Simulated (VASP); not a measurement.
# Fe (Im-3m) in VASP: a series of runs

Runs on Fe. Level: PBE. Tasks: single point.

Everything below comes from runs of VASP 6.6.1. Logs are shortened: lines on timing, memory, paths and dates and some standing lists are left out, and cuts for length are marked.

## (1) The cell of the first run

Symmetry: Im-3m, No. 229, cubic system. The conventional cell has a = 2.855 Å, b = 2.855 Å, c = 2.855 Å, α = 90.00°, β = 90.00°, γ = 90.00°. Fe (site symmetry m-3m) has 14 Fe at 2.47 to 2.85 Å within 3.3 Å.

## (2) Single point, PBE, collinear spin, ferromagnetic start

The input, INCAR:

```
SYSTEM = Fe
ALGO     = Normal         ! electronic algorithm
EDIFF    = 1E-6           ! SCF threshold, eV
ENCUT    = 600            ! plane-wave cutoff, eV
GGA      = PE             ! functional
GGA_COMPAT= .FALSE.      
ISIF     = 2              ! what is computed and relaxed
ISMEAR   = -1             ! smearing method
ISPIN    = 2              ! spin polarisation
LASPH    = .TRUE.         ! aspherical terms in the spheres
LCHARG   = .TRUE.         ! write CHGCAR
LELF     = .TRUE.         ! ELF
LMAXMIX  = 4              ! l up to which the mixer works
LORBIT   = 11             ! projections on sites
LREAL    = .FALSE.        ! projectors in reciprocal space
LVHAR    = .TRUE.       
LWAVE    = .FALSE.        ! write WAVECAR
MAGMOM   = 4              ! initial moments
NBANDS   = 14             ! bands
NELM     = 200            ! most SCF steps
PREC     = Accurate       ! precision mode
SIGMA    = 0.003          ! smearing width, eV
```

The input, KPOINTS:

```
k-points
0
G
  14 14 14
  0 0 0
```

The input, POSCAR:

```
Fe
1.0
   -1.4275000000      1.4275000000      1.4275000000
    1.4275000000     -1.4275000000      1.4275000000
    1.4275000000      1.4275000000     -1.4275000000
Fe
1
Direct
    0.0000000000      0.0000000000      0.0000000000
```

Potentials or basis: VASP PAW PBE potentials, release 64 (Fe).

Launch:

```
cat potpaw_PBE.64/Fe/POTCAR > POTCAR
mpirun -np 1 vasp_std > vasp.out
```

OUTCAR:

```text
SYSTEM = Fe
   EDIFF = 1E-6
   ENCUT = 600
   GGA = PE
   ISIF = 2
   ISMEAR = -1
   ISPIN = 2
   LASPH = .TRUE.
   LORBIT = 11
   LREAL = .FALSE.
   NELM = 200
   PREC = Accurate

 ion  position               nearest neighbor table
   1  0.000  0.000  0.000-

  LATTYP: Found a body centered cubic cell.
 ALAT       =     2.8550000000

  Lattice vectors:

 A1 = (  -1.4275000000,   1.4275000000,   1.4275000000)
 A2 = (   1.4275000000,  -1.4275000000,   1.4275000000)
 A3 = (   1.4275000000,   1.4275000000,  -1.4275000000)

Analysis of symmetry for initial positions (statically):
=====================================================================
 Subroutine PRICEL returns:
 Original cell was already a primitive cell.

 Routine SETGRP: Setting up the symmetry group for a
 body centered cubic supercell.

 Subroutine GETGRP returns: Found 48 space group operations
 (whereof 48 operations were pure point group operations)
 out of a pool of 48 trial point group operations.

The static configuration has the point symmetry O_h .

Analysis of symmetry for dynamics (positions and initial velocities):
=====================================================================
 Subroutine PRICEL returns:
 Original cell was already a primitive cell.

 Routine SETGRP: Setting up the symmetry group for a
 body centered cubic supercell.

 Subroutine GETGRP returns: Found 48 space group operations
 (whereof 48 operations were pure point group operations)
 out of a pool of 48 trial point group operations.

The dynamic configuration has the point symmetry O_h .

Analysis of structural, dynamic, and magnetic symmetry:
=====================================================================
 Subroutine PRICEL returns:
 Original cell was already a primitive cell.

 Routine SETGRP: Setting up the symmetry group for a
 body centered cubic supercell.

 Subroutine GETGRP returns: Found 48 space group operations
 (whereof 48 operations were pure point group operations)
 out of a pool of 48 trial point group operations.

The overall configuration has the point symmetry O_h .

 Subroutine INISYM returns: Found 48 space group operations
 (whereof 48 operations are pure point group operations),
 and found     1 'primitive' translations

----------------------------------------------------------------------------------------

                                     Primitive cell

  volume of cell :      11.6356

  direct lattice vectors                    reciprocal lattice vectors
    -1.427500000  1.427500000  1.427500000     0.000000000  0.350262697  0.350262697
     1.427500000 -1.427500000  1.427500000     0.350262697  0.000000000  0.350262697
     1.427500000  1.427500000 -1.427500000     0.350262697  0.350262697  0.000000000

  length of vectors
     2.472502528  2.472502528  2.472502528     0.495346257  0.495346257  0.495346257

  position of ions in fractional coordinates (direct lattice)
     0.000000000  0.000000000  0.000000000

  ion indices of the primitive-cell ions
   primitive index   ion index
                 1           1

----------------------------------------------------------------------------------------

 KPOINTS: k-points

Automatic generation of k-mesh.
 Grid dimensions read from file:
 generate k-points for:   14   14   14

 Generating k-lattice:

  Cartesian coordinates                     Fractional coordinates (reciprocal lattice)
     0.000000000  0.025018764  0.025018764     0.071428571  0.000000000  0.000000000
     0.025018764  0.000000000  0.025018764     0.000000000  0.071428571  0.000000000
     0.025018764  0.025018764  0.000000000     0.000000000  0.000000000  0.071428571

  Length of vectors
     0.035381875  0.035381875  0.035381875

  Shift w.r.t. Gamma in fractional coordinates (k-lattice)
     0.000000000  0.000000000  0.000000000

 Subroutine IBZKPT returns following result:
 ===========================================

 Found    104 irreducible k-points:

 Following reciprocal coordinates:
            Coordinates               Weight
  0.000000  0.000000  0.000000      1.000000
  0.071429  0.000000  0.000000     12.000000
  0.142857  0.000000  0.000000     12.000000
  0.214286  0.000000  0.000000     12.000000
  0.285714  0.000000  0.000000     12.000000
  0.357143  0.000000  0.000000     12.000000
[... 16 lines left out ...]
  0.285714  0.285714  0.000000     24.000000
  0.357143  0.285714 -0.000000     24.000000
 [... further k-points ...]
   k-points           NKPTS =    104   k-points in BZ     NKDIM =    104   number of bands    NBANDS=     14
   number of dos      NEDOS =    301   number of ions     NIONS =      1
   total plane-waves  NPLWV =   8000
   dimension x,y,z NGX =    20 NGY =   20 NGZ =   20
   dimension x,y,z NGXF=    40 NGYF=   40 NGZF=   40
   ions per type =               1
   NGX,Y,Z   is equivalent  to a cutoff of  13.45, 13.45, 13.45 a.u.
   NGXF,Y,Z  is equivalent  to a cutoff of  26.90, 26.90, 26.90 a.u.
 SYSTEM =  Fe
   PREC   = accura    normal or accurate (medium, high low for compatibility)
   ISTART =      0    job   : 0-new  1-cont  2-samecut
   ICHARG =      2    charge: 1-file 2-atom 10-const
   ISPIN  =      2    spin polarized calculation?
   LNONCOLLINEAR =      F non collinear calculations
   LSORBIT =      F    spin-orbit coupling
   LASPH  =      T    aspherical Exc in radial PAW
   ENCUT  =  600.0 eV  44.10 Ry    6.64 a.u.   4.94  4.94  4.94*2*pi/ulx,y,z
   NELM   =    200;   NELMIN=  2; NELMDL= -5     # of ELM steps
   EDIFF  = 0.1E-05   stopping-criterion for ELM
   LREAL  =      F    real-space projection
   EDIFFG = 0.1E-04   stopping-criterion for IOM
   NSW    =      0    number of steps for IOM
   IBRION =     -1    ionic relax: 0-MD 1-quasi-New 2-CG
   NFREE  =      0    steps in history (QN), initial steepest desc. (CG)
   ISIF   =      2    stress and relaxation
   ISYM   =      2    0-nonsym 1-usesym 2-fastsym
   POTIM  = 0.5000    time-step for ionic-motion
   TEBEG  =    0.0;   TEEND  =   0.0 temperature during run
   PSTRESS=    0.0 pullay stress
   NELECT =       8.0000    total number of electrons
   NUPDOWN=      -1.0000    fix difference up-down
   EMIN   =  10.00;   EMAX   =-10.00  energy-range for DOS
   EFERMI =   0.00;   METHOD = LEGACY
   ISMEAR =    -1;   SIGMA  =   0.00  broadening in eV -4-tet -1-fermi 0-gaus
   EFERMI_NEDOS =   21; number of points for ismear=-14 and -15
   IALGO  =     38    algorithm
   IMIX   =      4    mixing-type and parameters
     AMIX     =   0.40;   BMIX     =  1.00
     AMIX_MAG =   1.60;   BMIX_MAG =  1.00
  volume/ion in A,a.u.               =      11.64        78.52
  Fermi-wavevector in a.u.,A,eV,Ry     =   1.444914  2.730492 28.405929  2.087777
  Thomas-Fermi vector in A             =   2.563155
   LORBIT       =     11    0 simple, 1 ext, 2 COOP (PROOUT), +10 PAW based schemes
   GGA     = PE    functional components
   LHFCALC =     F    Hartree Fock is set to
   AEXX    =    0.0000 exact exchange contribution
   IVDW    =     0    specifies the selected vdW correction
   LEPSILON=     F    determine dielectric tensor
   LRPA    =     F    only Hartree local field effects (RPA)
 spin polarized calculation
  energy-cutoff  :      600.00
  volume of cell :       11.64
 maximum number of plane-waves:       402
   NGX =  9   NGY =  9   NGZ =  9

 number of electron       8.0000001 magnetization       2.2174455

 Free energy of the ion-electron system (eV)
  ---------------------------------------------------
  ext. energy  EPLUGINS =         0.00000000
  ---------------------------------------------------
  free energy    TOTEN  =        -8.24063436 eV

  energy without entropy =       -8.24059750  energy(sigma->0) =       -8.24061593

 E-fermi :   5.5442     XC(G=0): -12.9816

 val. band max:        5.5396106350   @ k =  -0.4286   0.4286   0.4286
 cond. band min:       5.5455892099   @ k =  -0.2857   0.3571   0.2143
 fundamental gap:      0.0059785749
 Fermi energy:         5.5441701440

 spin component 1

 k-point     1 :       0.0000    0.0000    0.0000
  band No.  band energies     occupation
      1      -2.7176      1.00000
      2       3.3259      1.00000
      3       3.3259      1.00000
      4       3.3259      1.00000
      5       4.4859      1.00000
      6       4.4859      1.00000
      7      30.3603      0.00000
      8      30.3603      0.00000
      9      30.3603      0.00000
     10      35.2875      0.00000
     11      35.2875      0.00000
     12      37.4655      0.00000
     13      37.4655      0.00000
     14      37.4655      0.00000

 k-point     2 :       0.0714    0.0000    0.0000
  band No.  band energies     occupation
      1      -2.5104      1.00000
      2       3.2707      1.00000
      3       3.3213      1.00000
      4       3.4354      1.00000
      5       4.4322      1.00000
      6       4.4904      1.00000
      7      28.9904      0.00000
      8      30.0306      0.00000
      9      30.1963      0.00000
     10      34.5110      0.00000
     11      35.0107      0.00000
     12      35.1567      0.00000
     13      36.3042      0.00000
     14      38.0360      0.00000
[... 343 lines left out ...]
      1       1.8600      1.00000
      2       2.3238      1.00000
      3       2.8858      1.00000
      4       4.5907      1.00000
      5       4.8995      1.00000
      6       9.6180      0.00000
      7      14.5417      0.00000
      8      15.8027      0.00000
      9      24.5064      0.00000
     10      32.4253      0.00000
     11      34.7026      0.00000
     12      41.6809      0.00000
     13      43.9835      0.00000
     14      45.2676      0.00000

 k-point    24 :       0.3571    0.2857   -0.0000
  band No.  band energies     occupation
      1       1.9203      1.00000
      2       2.4120      1.00000
      3       2.7645      1.00000
      4       4.6825      1.00000
      5       4.8732      1.00000
      6      11.1517      0.00000
      7      12.9371      0.00000
      8      15.3183      0.00000
      9      24.3701      0.00000
     10      32.8912      0.00000
     11      34.4371      0.00000
     12      41.2042      0.00000
     13      44.5818      0.00000
     14      48.5152      0.00000

 [... further k-points ...]

 spin component 2

 k-point     1 :       0.0000    0.0000    0.0000
  band No.  band energies     occupation
      1      -2.5434      1.00000
      2       5.2558      1.00000
      3       5.2559      1.00000
      4       5.2559      1.00000
      5       7.2587      0.00000
      6       7.2589      0.00000
      7      30.1123      0.00000
      8      30.1123      0.00000
      9      30.1123      0.00000
     10      35.4934      0.00000
     11      35.4934      0.00000
     12      38.1240      0.00000
     13      38.1240      0.00000
     14      38.1240      0.00000

 k-point     2 :       0.0714    0.0000    0.0000
  band No.  band energies     occupation
      1      -2.3352      1.00000
      2       5.1890      1.00000
      3       5.2435      1.00000
      4       5.3754      1.00000
      5       7.1867      0.00000
      6       7.2638      0.00000
      7      28.9535      0.00000
      8      29.8533      0.00000
      9      30.0287      0.00000
     10      34.8452      0.00000
     11      35.8692      0.00000
     12      35.8758      0.00000
     13      36.5815      0.00000
     14      38.6263      0.00000
[... 343 lines left out ...]
      1       3.2428      1.00000
      2       3.9350      1.00000
      3       4.3581      1.00000
      4       7.0957      0.00000
      5       7.4593      0.00000
      6      10.9721      0.00000
      7      15.5053      0.00000
      8      16.6190      0.00000
      9      25.0292      0.00000
     10      32.5764      0.00000
     11      34.8960      0.00000
     12      42.4238      0.00000
     13      44.3575      0.00000
     14      45.8354      0.00000

 k-point    24 :       0.3571    0.2857   -0.0000
  band No.  band energies     occupation
      1       3.4178      1.00000
      2       3.9988      1.00000
      3       4.2421      1.00000
      4       7.1992      0.00000
      5       7.3964      0.00000
      6      12.2798      0.00000
      7      14.0331      0.00000
      8      16.1689      0.00000
      9      24.9004      0.00000
     10      33.0529      0.00000
     11      34.5657      0.00000
     12      42.0344      0.00000
     13      45.0719      0.00000
     14      48.9798      0.00000

 [... further k-points ...]

------------------------ aborting loop because EDIFF is reached ----------------------------------------

  FORCE on cell =-STRESS in cart. coord.  units (eV):
  Direction    XX          YY          ZZ          XY          YZ          ZX
  --------------------------------------------------------------------------------------
  -------------------------------------------------------------------------------------
  Total       -0.3943711     -0.3943711     -0.3943711      0.0000000      0.0000000     -0.0000000
  in kB      -54.3034410    -54.3034410    -54.3034410      0.0000000      0.0000000     -0.0000000
  external PRESSURE =     -54.3034410 kB  Pullay stress =       0.0000000 kB

 VOLUME and BASIS-vectors are now :
 -----------------------------------------------------------------------------
  energy-cutoff  :      600.00
  volume of cell :       11.64
      direct lattice vectors                 reciprocal lattice vectors
    -1.427500000  1.427500000  1.427500000     0.000000000  0.350262697  0.350262697
     1.427500000 -1.427500000  1.427500000     0.350262697  0.000000000  0.350262697
     1.427500000  1.427500000 -1.427500000     0.350262697  0.350262697  0.000000000

 POSITION                                       TOTAL-FORCE (eV/Angst)
 -----------------------------------------------------------------------------------
      0.00000      0.00000      0.00000         0.000000     -0.000000     -0.000000
 -----------------------------------------------------------------------------------
    total drift:                                0.000000     -0.000000      0.000000

  FREE ENERGIE OF THE ION-ELECTRON SYSTEM (eV)
  ---------------------------------------------------
  free  energy   TOTEN  =        -8.2406343615 eV

  energy  without entropy=       -8.2405974969  energy(sigma->0) =       -8.24061593

 total charge

# of ion       s       p       d       tot
------------------------------------------
    1        0.477   0.518   6.225   7.220

 magnetization (x)

# of ion       s       p       d       tot
------------------------------------------
    1       -0.013  -0.050   2.280   2.217
```

Wall time 30 s (1 thread of Intel Xeon (Emerald Rapids), shared host); peak memory 0.15 GiB.

What came out:

```yaml
Free_energy: -8.2406 eV
Pressure: -5.4 GPa
Net_moment: 2.22 μB per cell
Site_moments: Fe +2.22 μB
Valence_electrons_inside_the_program's_atomic_spheres: Fe 7.22
```

Caveat: the cell stands under tension.

(Continued in part 2 of 2.)
